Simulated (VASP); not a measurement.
# TaN (Fm-3m) in VASP: further runs, part 2 of 3

VASP 6.6.1. Earlier steps stand in the parts before.

**3. Single point, r2SCAN**

This run uses another cell than the first one, of 10.62 Å³/atom, 0.955 times its volume.

POSCAR reads:

```
TaN
1.0
    0.0000000000      2.1981229880      2.1981229880
    2.1981229880      0.0000000000      2.1981229880
    2.1981229880      2.1981229880      0.0000000000
Ta N
1 1
Direct
    0.0000000000      0.0000000000      0.0000000000
    0.5000000000      0.5000000000      0.5000000000
```

INCAR.step1 reads:

```
SYSTEM = TaN
  ALGO = Normal
  EDIFF = 1E-4
  ENCUT = 520
  GGA = PE
  ISMEAR = 0
  LASPH = .True.
  LCHARG = .False.
  LREAL = .False.
  LWAVE = .True.
  NBANDS = 15
  NELM = 60
  PREC = Accurate
  SIGMA = 0.1
```

INCAR.step2 reads:

```
SYSTEM = TaN
  ALGO = Normal
  EDIFF = 1E-7
  ENCUT = 520
  ISIF = 2
  ISMEAR = 0
  ISTART = 1
  LASPH = .True.
  LCHARG = .False.
  LMIXTAU = .True.
  LREAL = .False.
  LWAVE = .False.
  METAGGA = R2SCAN
  NBANDS = 15
  NELM = 60
  PREC = Accurate
  SIGMA = 0.1
```

KPOINTS reads:

```
k-points
0
Gamma
  16 16 16
  0 0 0
```

Potentials or basis: VASP PAW PBE potentials, release 64 (Ta_pv, N).

Run with:

```bash
$ cat potpaw_PBE.64/Ta_pv/POTCAR potpaw_PBE.64/N/POTCAR > POTCAR
$ cp INCAR.step1 INCAR
$ mpirun -np 1 vasp_std > vasp.out
$ cp INCAR.step2 INCAR
$ mpirun -np 1 vasp_std > vasp.out
```

OUTCAR:

```text
SYSTEM = TaN
   EDIFF = 1E-7
   ENCUT = 520
   ISIF = 2
   ISMEAR = 0
   ISTART = 1
   LASPH = .True.
   LREAL = .False.
   METAGGA = R2SCAN
   NELM = 60
   PREC = Accurate

 ion  position               nearest neighbor table
   1  0.000  0.000  0.000-   2 2.20   2 2.20   2 2.20   2 2.20   2 2.20   2 2.20
   2  0.500  0.500  0.500-   1 2.20   1 2.20   1 2.20   1 2.20   1 2.20   1 2.20

  LATTYP: Found a face centered cubic cell.
 ALAT       =     4.3962459760

  Lattice vectors:

 A1 = (   0.0000000000,   2.1981229880,   2.1981229880)
 A2 = (   2.1981229880,   0.0000000000,   2.1981229880)
 A3 = (   2.1981229880,   2.1981229880,   0.0000000000)

Analysis of symmetry for initial positions (statically):
=====================================================================
 Subroutine PRICEL returns:
 Original cell was already a primitive cell.

 Routine SETGRP: Setting up the symmetry group for a
 face centered cubic supercell.

 Subroutine GETGRP returns: Found 48 space group operations
 (whereof 48 operations were pure point group operations)
 out of a pool of 48 trial point group operations.

The static configuration has the point symmetry O_h .

Analysis of symmetry for dynamics (positions and initial velocities):
=====================================================================
 Subroutine PRICEL returns:
 Original cell was already a primitive cell.

 Routine SETGRP: Setting up the symmetry group for a
 face centered cubic supercell.

 Subroutine GETGRP returns: Found 48 space group operations
 (whereof 48 operations were pure point group operations)
 out of a pool of 48 trial point group operations.

The dynamic configuration has the point symmetry O_h .

 Subroutine INISYM returns: Found 48 space group operations
 (whereof 48 operations are pure point group operations),
 and found     1 'primitive' translations

----------------------------------------------------------------------------------------

                                     Primitive cell

[... 120 lines left out ...]
   LRPA    =     F    only Hartree local field effects (RPA)
 non-spin polarized calculation
 Gauss-broadening in eV      SIGMA  =   0.10
  energy-cutoff  :      520.00
  volume of cell :       21.24
 maximum number of plane-waves:       588
   NGX = 11   NGY = 11   NGZ = 11

 number of electron      16.0000002 magnetization

 Free energy of the ion-electron system (eV)
  ---------------------------------------------------
  ext. energy  EPLUGINS =         0.00000000
  ---------------------------------------------------
  free energy    TOTEN  =       -59.62441637 eV

  energy without entropy =      -59.61891724  energy(sigma->0) =      -59.62166680

 E-fermi :   9.6199     XC(G=0): -14.4619

 val. band max:        9.6071979051   @ k =  -0.3125   0.3750   0.1875
 cond. band min:       9.6207880070   @ k =  -0.3125   0.3125   0.1250
 fundamental gap:      0.0135901019
 Fermi energy:         9.6199485159

 k-point     1 :       0.0000    0.0000    0.0000
  band No.  band energies     occupation
      1     -27.5220      2.00000
      2     -27.5220      2.00000
      3     -27.5220      2.00000
      4     -10.3999      2.00000
      5       5.4743      2.00000
      6       5.4743      2.00000
      7       5.4743      2.00000
      8       7.4547      2.00000
      9       7.4547      2.00000
     10       7.4547      2.00000
     11       9.7566      0.05326
     12       9.7566      0.05326
     13      11.4144      0.00000
     14      19.1845      0.00000
[... 401 lines left out ...]
      2     -27.5446      2.00000
      3     -27.5240      2.00000
      4     -10.1487      2.00000
      5       4.2533      2.00000
      6       4.5831      2.00000
      7       4.9414      2.00000
      8       7.6343      2.00000
      9       7.8347      2.00000
     10       8.1730      2.00000
     11      10.1886      0.00000
     12      11.0555      0.00000
     13      12.2401      0.00000
     14      19.1843      0.00000
     15      20.3900      0.00000

 [... further k-points ...]

------------------------ aborting loop because EDIFF is reached ----------------------------------------

  FORCE on cell =-STRESS in cart. coord.  units (eV):
  Direction    XX          YY          ZZ          XY          YZ          ZX
  --------------------------------------------------------------------------------------
  -------------------------------------------------------------------------------------
  Total        0.2642915      0.2642915      0.2642915      0.0000000      0.0000000      0.0000000
  in kB       19.9346114     19.9346114     19.9346114      0.0000000      0.0000000      0.0000000
  external PRESSURE =      19.9346114 kB  Pullay stress =       0.0000000 kB

 VOLUME and BASIS-vectors are now :
 -----------------------------------------------------------------------------
  energy-cutoff  :      520.00
  volume of cell :       21.24
      direct lattice vectors                 reciprocal lattice vectors
     0.000000000  2.198122988  2.198122988    -0.227466799  0.227466799  0.227466799
     2.198122988  0.000000000  2.198122988     0.227466799 -0.227466799  0.227466799
     2.198122988  2.198122988  0.000000000     0.227466799  0.227466799 -0.227466799

 POSITION                                       TOTAL-FORCE (eV/Angst)
 -----------------------------------------------------------------------------------
      0.00000      0.00000      0.00000        -0.000000     -0.000000      0.000000
      2.19812      2.19812      2.19812         0.000000      0.000000      0.000000
 -----------------------------------------------------------------------------------
    total drift:                                0.000000     -0.000000     -0.000000

  FREE ENERGIE OF THE ION-ELECTRON SYSTEM (eV)
  ---------------------------------------------------
  free  energy   TOTEN  =       -59.6244163678 eV

  energy  without entropy=      -59.6189172384  energy(sigma->0) =      -59.62166680
```

Wall time 47 s (1 thread of Intel Xeon 6975P-C (Granite Rapids), shared host); peak memory 0.18 GiB.

Results:

| Property | Result |
| --- | --- |
| Free energy | -59.6244 eV |
| Pressure | 2.0 GPa |
| Band gap on the k mesh | zero (band 8 reaches 11.55 eV, above the bottom of band 9 at 7.45 eV) |

Levels at points of the mesh, in eV from the Fermi level:
```
           k point  band 6  band 7  band 8  band 9  band 10  band 11
(0.00, 0.00, 0.00)   -4.15   -4.15   -2.17   -2.17    -2.17     0.14
(0.50, 0.00, 0.00)   -8.00   -8.00    1.93    1.93     2.08     4.10
(0.50, 0.50, 0.00)   -5.62   -5.00   -5.00    2.22     3.56     3.56
```

Caveat: the PAW data sets were made with another functional, which shifts forces and pressure a little; spin-orbit coupling is left out, which moves the levels of the heavy elements.

**4. Relaxation of cell and atoms, r2SCAN**

This run uses another cell than the first one, of 10.63 Å³/atom, 0.956 times its volume.

POSCAR reads:

```
TaN
1.0
    0.0000000000      2.1985809056      2.1985809056
    2.1985809056      0.0000000000      2.1985809056
    2.1985809056      2.1985809056      0.0000000000
Ta N
1 1
Direct
    0.0000000000      0.0000000000      0.0000000000
    0.5000000000      0.5000000000      0.5000000000
```

INCAR.step1 reads:

```
PREC = Accurate ; ENCUT = 600
ISMEAR = 0 ; SIGMA = 0.1
LREAL = False ; LASPH = True
NELM = 100 ; GGA = PE
ALGO = Normal ; EDIFF = 1E-4
LWAVE = True ; LCHARG = False
```

INCAR.step2 reads:

```
PREC = Accurate ; ENCUT = 600
EDIFF = 1E-6 ; ISMEAR = 0
SIGMA = 0.1 ; LREAL = False
LASPH = True ; NELM = 100
ALGO = Normal ; ISIF = 3
LWAVE = False ; LCHARG = False
METAGGA = R2SCAN ; LMIXTAU = True
IBRION = 2 ; NSW = 80
EDIFFG = -0.01 ; ISTART = 1
```

KPOINTS reads:

```
Automatic mesh
0
Gamma
  16 16 16
```

Potentials or basis: VASP PAW PBE potentials, release 64 (Ta_pv, N).

Run with:

```bash
$ cat potpaw_PBE.64/Ta_pv/POTCAR potpaw_PBE.64/N/POTCAR > POTCAR
$ cp INCAR.step1 INCAR
$ mpirun -np 1 vasp_std > vasp.out
$ cp INCAR.step2 INCAR
$ mpirun -np 1 vasp_std > vasp.out
```

OUTCAR:

```text
PREC = Accurate
   ENCUT = 600
   EDIFF = 1E-6
   ISMEAR = 0
   LREAL = False
   LASPH = True
   NELM = 100
   ISIF = 3
   METAGGA = R2SCAN
   IBRION = 2
   NSW = 80
   EDIFFG = -0.01
   ISTART = 1

 ion  position               nearest neighbor table
   1  0.000  0.000  0.000-   2 2.20   2 2.20   2 2.20   2 2.20   2 2.20   2 2.20
   2  0.500  0.500  0.500-   1 2.20   1 2.20   1 2.20   1 2.20   1 2.20   1 2.20

  LATTYP: Found a face centered cubic cell.
 ALAT       =     4.3971618112

  Lattice vectors:

 A1 = (   0.0000000000,   2.1985809056,   2.1985809056)
 A2 = (   2.1985809056,   0.0000000000,   2.1985809056)
 A3 = (   2.1985809056,   2.1985809056,   0.0000000000)

Analysis of symmetry for initial positions (statically):
=====================================================================
 Subroutine PRICEL returns:
 Original cell was already a primitive cell.

 Routine SETGRP: Setting up the symmetry group for a
 face centered cubic supercell.

 Subroutine GETGRP returns: Found 48 space group operations
 (whereof 48 operations were pure point group operations)
 out of a pool of 48 trial point group operations.

The static configuration has the point symmetry O_h .

Analysis of symmetry for dynamics (positions and initial velocities):
=====================================================================
 Subroutine PRICEL returns:
 Original cell was already a primitive cell.

 Routine SETGRP: Setting up the symmetry group for a
 face centered cubic supercell.

 Subroutine GETGRP returns: Found 48 space group operations
 (whereof 48 operations were pure point group operations)
 out of a pool of 48 trial point group operations.

The dynamic configuration has the point symmetry O_h .

 Subroutine INISYM returns: Found 48 space group operations
 (whereof 48 operations are pure point group operations),
 and found     1 'primitive' translations

----------------------------------------------------------------------------------------

                                     Primitive cell

  volume of cell :      21.2548

  direct lattice vectors                    reciprocal lattice vectors
     0.000000000  2.198580906  2.198580906    -0.227419423  0.227419423  0.227419423
     2.198580906  0.000000000  2.198580906     0.227419423 -0.227419423  0.227419423
     2.198580906  2.198580906  0.000000000     0.227419423  0.227419423 -0.227419423

  length of vectors
     3.109262935  3.109262935  3.109262935     0.393901994  0.393901994  0.393901994

  position of ions in fractional coordinates (direct lattice)
     0.000000000  0.000000000  0.000000000
     0.500000000  0.500000000  0.500000000

  ion indices of the primitive-cell ions
   primitive index   ion index
                 1           1
                 2           2

----------------------------------------------------------------------------------------

 KPOINTS: Automatic mesh

Automatic generation of k-mesh.
 Grid dimensions read from file:
 generate k-points for:   16   16   16

 Generating k-lattice:

  Cartesian coordinates                     Fractional coordinates (reciprocal lattice)
[... 51 lines left out ...]
   PREC   = accura    normal or accurate (medium, high low for compatibility)
   ISTART =      1    job   : 0-new  1-cont  2-samecut
   ICHARG =      0    charge: 1-file 2-atom 10-const
   ISPIN  =      1    spin polarized calculation?
   LNONCOLLINEAR =      F non collinear calculations
   LSORBIT =      F    spin-orbit coupling
   LASPH  =      T    aspherical Exc in radial PAW
   ENCUT  =  600.0 eV  44.10 Ry    6.64 a.u.   6.21  6.21  6.21*2*pi/ulx,y,z
   NELM   =    100;   NELMIN=  2; NELMDL=  0     # of ELM steps
   EDIFF  = 0.1E-05   stopping-criterion for ELM
   LREAL  =      F    real-space projection
   EDIFFG = -.1E-01   stopping-criterion for IOM
   NSW    =     80    number of steps for IOM
   IBRION =      2    ionic relax: 0-MD 1-quasi-New 2-CG
   NFREE  =      1    steps in history (QN), initial steepest desc. (CG)
   ISIF   =      3    stress and relaxation
   ISYM   =      2    0-nonsym 1-usesym 2-fastsym
   POTIM  = 0.5000    time-step for ionic-motion
   TEBEG  =    0.0;   TEEND  =   0.0 temperature during run
   PSTRESS=    0.0 pullay stress
   NELECT =      16.0000    total number of electrons
   NUPDOWN=      -1.0000    fix difference up-down
   EMIN   =  10.00;   EMAX   =-10.00  energy-range for DOS
   EFERMI =   0.00;   METHOD = LEGACY
   ISMEAR =     0;   SIGMA  =   0.10  broadening in eV -4-tet -1-fermi 0-gaus
   EFERMI_NEDOS =   21; number of points for ismear=-14 and -15
   IALGO  =     38    algorithm
   IMIX   =      4    mixing-type and parameters
     AMIX     =   0.40;   BMIX     =  1.00
     AMIX_MAG =   1.60;   BMIX_MAG =  1.00
  volume/ion in A,a.u.               =      10.63        71.72
  Fermi-wavevector in a.u.,A,eV,Ry     =   1.489232  2.814241 30.175166  2.217812
  Thomas-Fermi vector in A             =   2.602167
   LORBIT       =      0    0 simple, 1 ext, 2 COOP (PROOUT), +10 PAW based schemes
   METAGGA = R2SCAN    functional components
   LHFCALC =     F    Hartree Fock is set to
   AEXX    =    0.0000 exact exchange contribution
   IVDW    =     0    specifies the selected vdW correction
   LEPSILON=     F    determine dielectric tensor
   LRPA    =     F    only Hartree local field effects (RPA)
 conjugate gradient relaxation of ions
 non-spin polarized calculation
 Gauss-broadening in eV      SIGMA  =   0.10
  energy-cutoff  :      600.00
  volume of cell :       21.25
 maximum number of plane-waves:       725
 NGX is ok and might be reduce to    28
   NGX = 13   NGY = 13   NGZ = 13

--------------------------------------- Ionic step        1  -------------------------------------------

 number of electron      15.9999999 magnetization

 Free energy of the ion-electron system (eV)
  ---------------------------------------------------
  ext. energy  EPLUGINS =         0.00000000
  ---------------------------------------------------
  free energy    TOTEN  =       -59.62527341 eV

  energy without entropy =      -59.61977054  energy(sigma->0) =      -59.62252197

------------------------ aborting loop because EDIFF is reached ----------------------------------------

  FORCE on cell =-STRESS in cart. coord.  units (eV):
  Direction    XX          YY          ZZ          XY          YZ          ZX
  --------------------------------------------------------------------------------------
  -------------------------------------------------------------------------------------
  Total        0.2415295      0.2415295      0.2415295     -0.0000000      0.0000000      0.0000000
  in kB       18.2063731     18.2063731     18.2063731     -0.0000000      0.0000000      0.0000000
  external PRESSURE =      18.2063731 kB  Pullay stress =       0.0000000 kB
[... 59 lines left out ...]
--------------------------------------- Ionic step        3  -------------------------------------------

 number of electron      15.9999999 magnetization

 Free energy of the ion-electron system (eV)
  ---------------------------------------------------
  ext. energy  EPLUGINS =         0.00000000
  ---------------------------------------------------
  free energy    TOTEN  =       -59.62587730 eV

  energy without entropy =      -59.62034641  energy(sigma->0) =      -59.62311185

 E-fermi :   9.5545     XC(G=0): -14.4249

 val. band max:        9.5423003119   @ k =  -0.3125   0.3750   0.1875
 cond. band min:       9.5558492845   @ k =  -0.3125   0.3125   0.1250
 fundamental gap:      0.0135489726
 Fermi energy:         9.5545216819

 k-point     1 :       0.0000    0.0000    0.0000
  band No.  band energies     occupation
      1     -27.5984      2.00000
      2     -27.5984      2.00000
      3     -27.5984      2.00000
      4     -10.4170      2.00000
      5       5.4264      2.00000
      6       5.4264      2.00000
      7       5.4264      2.00000
      8       7.4057      2.00000
      9       7.4057      2.00000
     10       7.4057      2.00000
     11       9.6912      0.05330
     12       9.6912      0.05330
[... 331 lines left out ...]
 k-point    24 :      -0.0625    0.0625    0.0000
  band No.  band energies     occupation
      1     -27.6833      2.00000
      2     -27.6206      2.00000
      3     -27.6003      2.00000
      4     -10.1686      2.00000
      5       4.2108      2.00000
      6       4.5427      2.00000
      7       4.8980      2.00000
      8       7.5841      2.00000
      9       7.7825      2.00000
     10       8.1180      2.00000
     11      10.1168      0.00000
     12      10.9797      0.00000

 [... further k-points ...]

------------------------ aborting loop because EDIFF is reached ----------------------------------------

  FORCE on cell =-STRESS in cart. coord.  units (eV):
  Direction    XX          YY          ZZ          XY          YZ          ZX
  --------------------------------------------------------------------------------------
  -------------------------------------------------------------------------------------
  Total        0.0009862      0.0009862      0.0009862      0.0000000      0.0000000      0.0000000
  in kB        0.0739578      0.0739578      0.0739578      0.0000000      0.0000000      0.0000000
  external PRESSURE =       0.0739578 kB  Pullay stress =       0.0000000 kB
[... 17 lines left out ...]
  FREE ENERGIE OF THE ION-ELECTRON SYSTEM (eV)
  ---------------------------------------------------
  free  energy   TOTEN  =       -59.6258772986 eV

  energy  without entropy=      -59.6203464051  energy(sigma->0) =      -59.62311185

 reached required accuracy - stopping structural energy minimisation
```

Run time: 3.7 min. Hardware: 1 thread of Intel Xeon 6975P-C (Granite Rapids), shared host; peak memory 0.22 GiB.

What came out:

* Free energy: -59.6259 eV
* Relaxed volume: 10.68 Å³/atom
* Relaxed cell: a = 3.115 Å, b = 3.115 Å, c = 3.115 Å, α = 60.00°, β = 60.00°, γ = 60.00°
* Space group after relaxing (to 0.05 Å): Fm-3m (No. 225)
* Energy gained by relaxing: 0.3 meV/atom
* Ionic steps: 3
* Pressure after relaxing: 0.0 GPa
* Band gap on the k mesh: zero (band 8 reaches 11.47 eV, above the bottom of band 9 at 7.41 eV)

The path:
| step | energy change (eV) | largest force (eV/Å) | pressure (GPa) | volume (Å³) |
| --- | --- | --- | --- | --- |
| 1 | 0.0000 | 0.0000 | 1.82 | 21.25 |
| 2 | 0.0029 | 0.0000 | -4.20 | 21.63 |
| 3 | -0.0006 | 0.0000 | 0.01 | 21.36 |

Final structure:
```cif
data_structure
_symmetry_space_group_name_H-M 'P 1'
_symmetry_Int_Tables_number 1
_cell_length_a 3.1146
_cell_length_b 3.1146
_cell_length_c 3.1146
_cell_angle_alpha 60.000
_cell_angle_beta 60.000
_cell_angle_gamma 60.000
_cell_volume 21.36
loop_
_atom_site_label
_atom_site_type_symbol
_atom_site_fract_x
_atom_site_fract_y
_atom_site_fract_z
_atom_site_occupancy
Ta1 Ta 0.00000 0.00000 0.00000 1
N1 N 0.50000 0.50000 0.50000 1
```

Levels at points of the mesh, in eV from the Fermi level:
```csv
k point,band 5,band 6,band 7,band 8,band 9,band 10,band 11,band 12
"(0.00, 0.00, 0.00)",-4.13,-4.13,-4.13,-2.15,-2.15,-2.15,0.14,0.14
"(0.50, 0.00, 0.00)",-10.79,-7.96,-7.96,1.91,1.91,2.06,4.08,7.78
"(0.50, 0.50, 0.00)",-7.07,-5.58,-4.99,-4.99,2.20,3.52,3.52,4.67
```

Caveat: the PAW data sets were made with another functional, which shifts forces and pressure a little; spin-orbit coupling is left out, which moves the levels of the heavy elements.

(Part 2 of 3 ends here.)
